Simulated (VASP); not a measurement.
## Mn2Al2Cu: single point with PBE

Crystal: Mn2Al2Cu.

```
Mn Al Cu
1.0
     3.62104    0.00000    0.00000
    -1.81052    3.13591    0.00000
     0.00000    0.00000    8.23602
Mn Al Cu
2 2 1
Direct
  0.33333 0.66667 0.00000
  0.66667 0.33333 0.00000
  0.00000 0.00000 0.20667
  0.00000 0.00000 0.79333
  0.00000 0.00000 0.50000
```

The cell was generated, and may not be a known phase.

```json
{
  "Program": "VASP 6.6.1",
  "Task": "single point",
  "Functional": "PBE",
  "Potentials or basis": "VASP PAW PBE potentials, release 64 (Mn_pv, Al, Cu)",
  "Cutoff": "520 eV",
  "k mesh": "12 × 12 × 6",
  "Occupations": "gaussian, width 0.1 eV",
  "Spin": "no spin polarisation",
  "Dipole correction": "no",
  "Further INCAR settings": "ALGO = Fast; EDIFF = 1e-06; NBANDS = 30"
}
```

* Pressure: 0.2 GPa
* Largest force: 0.024 eV/Å
* Band gap on the k mesh: zero (an odd number of electrons rules out a gap without spin polarisation)

Forces in eV/Å, atoms in the order of the input:
```
Mn   0.000  0.000  0.000
Mn   0.000  0.000  0.000
Al   0.000  0.000 -0.024
Al   0.000  0.000  0.024
Cu   0.000  0.000  0.000
```

Stress tensor (GPa, compression positive):
```
0.30 0.00 0.00
0.00 0.30 0.00
0.00 0.00 0.09
```

Levels at points of the mesh, in eV from the Fermi level:
| k point | band 18 | band 19 | band 20 | band 21 | band 22 | band 23 | band 24 | band 25 | band 26 | band 27 |
| --- | --- | --- | --- | --- | --- | --- | --- | --- | --- | --- |
| (0.00, 0.00, 0.00) | -1.41 | -1.41 | -1.04 | -1.04 | 0.23 | 0.23 | 0.62 | 0.68 | 3.98 | 6.51 |
| (0.50, 0.00, 0.00) | -1.55 | -1.18 | -0.70 | -0.39 | -0.06 | 1.16 | 1.21 | 1.32 | 1.61 | 2.19 |
| (0.00, 0.00, 0.50) | -1.40 | -1.40 | -1.04 | -1.04 | -0.64 | 0.23 | 0.23 | 0.68 | 6.37 | 6.80 |
| (0.50, 0.00, 0.50) | -1.59 | -1.18 | -0.76 | -0.52 | 0.53 | 0.67 | 1.16 | 1.61 | 2.31 | 2.46 |

Run time: 9 min on 1 thread of Intel Xeon 8259CL, with other jobs on the host, peak memory 0.36 GiB.

Caveat: atoms lie so close that the PAW spheres overlap strongly, which falsifies energies and pressures; the run has no spin polarisation. Spin polarisation is off, so any magnetic state and its effect on volume and gap are missing.
